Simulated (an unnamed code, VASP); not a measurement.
## InGaTe3: VASP beside the unnamed code

```xyz
5
Lattice="5.3461 0.0000 0.0000 -2.6731 4.6299 0.0000 0.0000 0.0000 9.1704" Properties=species:S:1:pos:R:3 pbc="T T T"
In    0.0000    0.0000    4.1655
Ga    0.0000    0.0000    1.4574
Te    0.0000    3.0866    5.2386
Te    2.6731    1.5433    5.2386
Te    0.0000    0.0000    8.2460
```

Alike in both runs: functional PBE; k mesh 6 × 6 × 2; occupations gaussian, width 0.1 eV; no spin polarisation.

The unnamed code relaxed the structure, and its values are those at the end. VASP's run is a single point on that final structure, the one shown.

|  | VASP | unnamed code |
| --- | --- | --- |
| version | VASP 6.6.1 | unnamed code |
| potentials or method | VASP PAW PBE potentials, release 64 (In_d, Ga_d, Te) | scalar-relativistic, plane waves, PAW |
| plane-wave cutoff (eV) | 520 | 420 |
| valence electrons in the cell | 44 | 74 |

```tsv
	VASP	unnamed code	unnamed code less VASP
gap on the k mesh at the Fermi level (eV)	none	none	-
pressure (GPa)	-0.1	-0.1	+0.02
rms of the force components (eV/Å)	0.004	0.007	+0.0029
```

A gap of «none» marks a metal or a gap that the smearing closes. With one functional, cell and mesh, what is left measures potentials, basis and numerics. VASP's potentials hold 44 valence electrons a cell and the unnamed code's 74, so a difference there can come from the potentials and not from the codes.

Neither program's run includes spin-orbit coupling.

Run times:

|  | VASP | unnamed code |
| --- | --- | --- |
| wall time | not given | 79 s |
| run on | 1 core | 1 thread |
| processor | Intel Xeon Platinum 8259CL (Skylake/Cascade Lake) | AMD EPYC 9R45 (Zen 5) |
| launch command | `mpirun -np 1 vasp_std > vasp.out` | `dft run input.yaml --threads 1 --pin off --max-ram 2560MiB --backend cpu --events-out ev --progress --plain --runs-dir out` |

Each time is that of a single run on a host shared with other jobs, which can slow it. The unnamed code's time covers its whole relaxation, of 20 steps. The unnamed code was a development build. These times show the scale of the cost.
